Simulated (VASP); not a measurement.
Input of a VASP 6.6.1 run:

INCAR

```
  PREC = Accurate
  ENCUT = 500
  EDIFF = 1E-6
  ISMEAR = 0
  SIGMA = 0.1
  LREAL = F
  LASPH = T
  NELM = 120
  ALGO = Normal
  ISIF = 2
  LWAVE = F
  LCHARG = F
  NBANDS = 17
  GGA_COMPAT = F
```

The input KPOINTS:

```
regular mesh
0
Gamma
  15 15 8
```

The input POSCAR:

```
Hf
1.0
    3.1209296481      0.0000000000      0.0000000000
   -1.5604648240      2.7028043587      0.0000000000
    0.0000000000      0.0000000000      4.9386878426
Hf
2
Direct
    0.3333333333      0.6666666667      0.2500000000
    0.6666666667      0.3333333333      0.7500000000
```

Potentials or basis: VASP PAW LDA potentials, release 64 (Hf_pv).

Run with:

```console
$ cat potpaw_LDA.64/Hf_pv/POTCAR > POTCAR
$ mpirun -np 1 vasp_std > vasp.out
```

(1) Predict the band gap on the k mesh.

(2) What does it give for the pressure?

## Answers

(1) zero (bands 10 and 11 overlap by 1.54 eV).

(2) 0.1 GPa.

Caveat: spin-orbit coupling is left out, which moves the levels of the heavy elements.

Time and hardware: the LDA single point behind this (2 atoms in its input) took 48 s of wall time on one MPI rank of Intel Xeon (Emerald Rapids). The host was shared with other jobs, which can slow a run.
